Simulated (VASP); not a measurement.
# Nb (Im-3m) in VASP: notebook, part 2 of 2

VASP 6.6.1.

**5. Electric field gradients, PBE (17.40 Å³/atom)**

This run uses another cell than the first one, of 17.40 Å³/atom.

The input, INCAR:

```
  PREC = Accurate
  ENCUT = 400
  EDIFF = 1E-8
  ISMEAR = -1
  SIGMA = 0.08
  LREAL = F
  LASPH = T
  NELM = 120
  ALGO = Normal
  ISIF = 2
  LWAVE = F
  LCHARG = F
  GGA = PE
  LEFG = T
  NBANDS = 12
  GGA_COMPAT = F
```

The input, KPOINTS:

```
regular mesh
0
Gamma
  16 16 16
```

The input, POSCAR:

```
Nb
1.0
   -1.6325142308      1.6325142308      1.6325142308
    1.6325142308     -1.6325142308      1.6325142308
    1.6325142308      1.6325142308     -1.6325142308
Nb
1
Direct
    0.0000000000      0.0000000000      0.0000000000
```

Potentials or basis: VASP PAW PBE potentials, release 64 (Nb_sv).

The run is started by

```
> cat potpaw_PBE.64/Nb_sv/POTCAR > POTCAR
> mpirun -np 1 vasp_std > vasp.out
```

OUTCAR:

```text
PREC = Accurate
   ENCUT = 400
   EDIFF = 1E-8
   ISMEAR = -1
   LREAL = F
   LASPH = T
   NELM = 120
   ISIF = 2
   GGA = PE

 ion  position               nearest neighbor table
   1  0.000  0.000  0.000-

  LATTYP: Found a body centered cubic cell.
 ALAT       =     3.2650284616

  Lattice vectors:

 A1 = (  -1.6325142308,   1.6325142308,   1.6325142308)
 A2 = (   1.6325142308,  -1.6325142308,   1.6325142308)
 A3 = (   1.6325142308,   1.6325142308,  -1.6325142308)

Analysis of symmetry for initial positions (statically):
=====================================================================
 Subroutine PRICEL returns:
 Original cell was already a primitive cell.

 Routine SETGRP: Setting up the symmetry group for a
 body centered cubic supercell.

 Subroutine GETGRP returns: Found 48 space group operations
 (whereof 48 operations were pure point group operations)
 out of a pool of 48 trial point group operations.

The static configuration has the point symmetry O_h .

Analysis of symmetry for dynamics (positions and initial velocities):
=====================================================================
 Subroutine PRICEL returns:
 Original cell was already a primitive cell.

 Routine SETGRP: Setting up the symmetry group for a
 body centered cubic supercell.

 Subroutine GETGRP returns: Found 48 space group operations
 (whereof 48 operations were pure point group operations)
 out of a pool of 48 trial point group operations.

The dynamic configuration has the point symmetry O_h .

 Subroutine INISYM returns: Found 48 space group operations
 (whereof 48 operations are pure point group operations),
 and found     1 'primitive' translations

----------------------------------------------------------------------------------------

                                     Primitive cell

  volume of cell :      17.4033

  direct lattice vectors                    reciprocal lattice vectors
    -1.632514231  1.632514231  1.632514231     0.000000000  0.306276044  0.306276044
     1.632514231 -1.632514231  1.632514231     0.306276044  0.000000000  0.306276044
     1.632514231  1.632514231 -1.632514231     0.306276044  0.306276044  0.000000000

  length of vectors
     2.827597592  2.827597592  2.827597592     0.433139735  0.433139735  0.433139735

  position of ions in fractional coordinates (direct lattice)
     0.000000000  0.000000000  0.000000000

  ion indices of the primitive-cell ions
   primitive index   ion index
                 1           1

----------------------------------------------------------------------------------------

 KPOINTS: regular mesh

Automatic generation of k-mesh.
 Grid dimensions read from file:
 generate k-points for:   16   16   16

 Generating k-lattice:

[... 63 lines left out ...]
   EDIFFG = 0.1E-06   stopping-criterion for IOM
   NSW    =      0    number of steps for IOM
   IBRION =     -1    ionic relax: 0-MD 1-quasi-New 2-CG
   NFREE  =      0    steps in history (QN), initial steepest desc. (CG)
   ISIF   =      2    stress and relaxation
   ISYM   =      2    0-nonsym 1-usesym 2-fastsym
   POTIM  = 0.5000    time-step for ionic-motion
   TEBEG  =    0.0;   TEEND  =   0.0 temperature during run
   PSTRESS=    0.0 pullay stress
   NELECT =      13.0000    total number of electrons
   NUPDOWN=      -1.0000    fix difference up-down
   EMIN   =  10.00;   EMAX   =-10.00  energy-range for DOS
   EFERMI =   0.00;   METHOD = LEGACY
   ISMEAR =    -1;   SIGMA  =   0.08  broadening in eV -4-tet -1-fermi 0-gaus
   EFERMI_NEDOS =   21; number of points for ismear=-14 and -15
   IALGO  =     38    algorithm
   IMIX   =      4    mixing-type and parameters
     AMIX     =   0.40;   BMIX     =  1.00
     AMIX_MAG =   1.60;   BMIX_MAG =  1.00
  volume/ion in A,a.u.               =      17.40       117.44
  Fermi-wavevector in a.u.,A,eV,Ry     =   1.485408  2.807013 30.020381  2.206436
  Thomas-Fermi vector in A             =   2.598823
   LORBIT       =      0    0 simple, 1 ext, 2 COOP (PROOUT), +10 PAW based schemes
   GGA     = PE    functional components
   LHFCALC =     F    Hartree Fock is set to
   AEXX    =    0.0000 exact exchange contribution
   IVDW    =     0    specifies the selected vdW correction
   LEPSILON=     F    determine dielectric tensor
   LRPA    =     F    only Hartree local field effects (RPA)
 non-spin polarized calculation
  energy-cutoff  :      400.00
  volume of cell :       17.40
 maximum number of plane-waves:       328
   NGX =  9   NGY =  9   NGZ =  9

 number of electron      12.9999996 magnetization

 Free energy of the ion-electron system (eV)
  ---------------------------------------------------
  ext. energy  EPLUGINS =         0.00000000
  ---------------------------------------------------
  free energy    TOTEN  =       -10.21403354 eV

  energy without entropy =      -10.18489414  energy(sigma->0) =      -10.19946384

 E-fermi :  11.6827     XC(G=0): -12.6773

 val. band max:       11.6777425262   @ k =   0.1875   0.0000   0.0000
 cond. band min:      11.7079470021   @ k =  -0.1875   0.1875   0.0625
 fundamental gap:      0.0302044758
 Fermi energy:        11.6827079547

 k-point     1 :       0.0000    0.0000    0.0000
  band No.  band energies     occupation
      1     -42.6463      2.00000
      2     -17.8712      2.00000
      3     -17.8712      2.00000
      4     -17.8712      2.00000
      5       5.6836      2.00000
      6      12.0290      0.02603
      7      12.0290      0.02603
      8      12.0290      0.02603
      9      15.0544      0.00000
     10      15.0544      0.00000
     11      25.9828      0.00000
     12      25.9828      0.00000
[... 331 lines left out ...]
 k-point    24 :       0.2500    0.1875    0.0000
  band No.  band energies     occupation
      1     -42.3975      2.00000
      2     -19.0562      2.00000
      3     -18.3603      2.00000
      4     -18.0028      2.00000
      5       8.8933      2.00000
      6      10.3102      2.00000
      7      11.2623      1.98961
      8      14.4604      0.00000
      9      15.8846      0.00000
     10      17.8496      0.00000
     11      25.0720      0.00000
     12      26.7277      0.00000

 [... further k-points ...]
[... 5 lines left out ...]
  --------------------------------------------------------------------------------------
  -------------------------------------------------------------------------------------
  Total        0.7113883      0.7113883      0.7113883      0.0000000      0.0000000     -0.0000000
  in kB       65.4917136     65.4917136     65.4917136      0.0000000      0.0000000     -0.0000000
  external PRESSURE =      65.4917136 kB  Pullay stress =       0.0000000 kB

 VOLUME and BASIS-vectors are now :
 -----------------------------------------------------------------------------
  energy-cutoff  :      400.00
  volume of cell :       17.40
      direct lattice vectors                 reciprocal lattice vectors
    -1.632514231  1.632514231  1.632514231     0.000000000  0.306276044  0.306276044
     1.632514231 -1.632514231  1.632514231     0.306276044  0.000000000  0.306276044
     1.632514231  1.632514231 -1.632514231     0.306276044  0.306276044  0.000000000

 POSITION                                       TOTAL-FORCE (eV/Angst)
 -----------------------------------------------------------------------------------
      0.00000      0.00000      0.00000        -0.000000      0.000000      0.000000
 -----------------------------------------------------------------------------------
    total drift:                                0.000000     -0.000000      0.000000

  FREE ENERGIE OF THE ION-ELECTRON SYSTEM (eV)
  ---------------------------------------------------
  free  energy   TOTEN  =       -10.2140335354 eV

  energy  without entropy=      -10.1848941367  energy(sigma->0) =      -10.19946384

 Electric field gradients (V/A^2)
---------------------------------------------------------------------
 ion       V_xx      V_yy      V_zz      V_xy      V_xz      V_yz
---------------------------------------------------------------------
   1      -0.000     0.000     0.000     0.001     0.001     0.001
---------------------------------------------------------------------

 Electric field gradients after diagonalization (V/A^2)
 (convention: |V_zz| > |V_xx| > |V_yy|)
----------------------------------------------------------------------
 ion       V_xx      V_yy      V_zz     asymmetry (V_yy - V_xx)/ V_zz
----------------------------------------------------------------------
   1      -0.001    -0.001     0.001       0.004
----------------------------------------------------------------------

           NMR quadrupolar parameters

 Cq : quadrupolar parameter    Cq=e*Q*V_zz/h
 eta: asymmetry parameters     (V_yy - V_xx)/ V_zz
 Q  : nuclear electric quadrupole moment in mb (millibarn)
----------------------------------------------------------------------
 ion       Cq(MHz)       eta       Q (mb)
----------------------------------------------------------------------
   1       0.000       0.004       1.000
----------------------------------------------------------------------
```

stdout:

```text
POSCAR found type information on POSCAR Nb
 POSCAR found :  1 types and       1 ions
 scaLAPACK will be used
 LDA part: xc-table for (Slater+PW92), standard interpolation
 POSCAR, INCAR and KPOINTS ok, starting setup
 FFT: planning ... GRIDC
 FFT: planning ... GRID_SOFT
 FFT: planning ... GRID
 WAVECAR not read
 entering main loop
ion   1
```

It took 19 s on 1 thread of Intel Xeon 8481C, shared host; peak memory 0.13 GiB.

Results:

- Free energy: -10.2140 eV
- Pressure: 6.5 GPa
- Band gap on the k mesh: zero (an odd number of electrons rules out a gap without spin polarisation)
- Largest electric field gradient by atom: under 0.05 V/Å² on every atom

Caveat: the cell stands under pressure.

**6. Overview**

| cell | gap on the mesh (eV) | pressure (GPa) |
| --- | --- | --- |
| a = 2.904 Å, angles 109.5°, 1 atom | none | -7.0 |
| a = 2.885 Å, angles 109.5°, 1 atom | none | -4.1 |
| a = 2.828 Å, angles 109.5°, 1 atom | none | 6.5 |

Alike in all rows: task electric field gradients; level PBE; potentials or basis VASP PAW PBE potentials, release 64 (Nb_sv); no spin polarisation; k mesh 16 × 16 × 16; cutoff (eV) 400; smearing fermi-dirac 0.08 eV.

Caveats: the cell stands under tension (at least some runs); the cell stands under pressure (at least some runs).

Absolute energies hang on the potentials; compare differences alone.

The gap in the log of VASP goes by the Fermi energy; the results here count the filled bands.